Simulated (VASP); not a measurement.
Sc12HF: single point with PBE+D3(BJ)

The system is Sc12HF, a slab with vacuum.

```xyz
14
Lattice="6.6200 0.0000 0.0000 3.3100 5.7331 0.0000 0.0000 0.0000 19.2761" Properties=species:S:1:pos:R:3 pbc="T T T"
Sc    0.0000    0.0000    1.0000
Sc    3.3100    0.0000    1.0000
Sc    1.6550    2.8665    1.0000
Sc    4.9650    2.8665    1.0000
Sc   -0.0170    1.9089    3.2963
Sc    3.3265    1.8744    3.3439
Sc    1.6414    4.8070    3.4289
Sc    4.9891    4.7938    3.4069
Sc   -0.0243   -0.1495    5.5953
Sc    3.3570    0.0779    5.7822
Sc    1.7749    2.7665    5.7047
Sc    4.8036    2.8442    5.5914
F     7.6059    3.5686    7.6529
H     9.3502    0.2802    3.9913
```

```yaml
Program: VASP 6.6.1
Task: single point
Functional: PBE
Dispersion: D3(BJ)
Potentials_or_basis: VASP PAW PBE potentials, release 64 (Sc_sv, F, H)
Cutoff: 520 eV
k_mesh: 3 × 3 × 1
Occupations: fermi-dirac, width 0.05 eV
Spin: no spin polarisation
Dipole_correction: no
Further_INCAR_settings: ALGO = Normal; EDIFF = 1e-07; NBANDS = 83
```

| Property | Result |
| --- | --- |
| Largest force | 2.808 eV/Å |
| Band gap on the k mesh | 0.05 eV (least direct gap 0.09 eV) |
| Dispersion energy per atom | -0.257 eV |

Forces on the atoms (eV/Å):
```
Sc   0.011 -0.034 -0.253
Sc  -0.009 -0.072 -0.815
Sc  -0.012  0.057 -0.291
Sc   0.019  0.043 -0.384
Sc  -0.074 -0.069  0.314
Sc   0.098  0.794 -0.517
Sc  -0.090 -0.211 -0.497
Sc  -1.143 -1.173 -0.994
Sc   0.039  0.599  0.856
Sc  -0.070 -0.833  0.931
Sc  -1.420  0.904  2.247
Sc   1.002 -0.143  0.752
F    0.340 -0.214 -2.045
H    1.308  0.352  0.696
```

Levels at points of the mesh, in eV from the valence-band top:
| k point | band 68 | band 69 | band 70 | band 71 | band 72 | band 73 |
| --- | --- | --- | --- | --- | --- | --- |
| (0.00, 0.00, 0.00) | -0.29 | -0.27 | -0.20 | 0.06 | 0.48 | 0.50 |

Run time: 21 min on 1 thread of Intel(R) Xeon(R) Platinum 8259CL CPU @ 2.50GHz (Skylake/Cascade Lake) (shared host), peak memory 0.8 GiB.

Caveat: there is no dipole correction, which matters where the two faces differ.
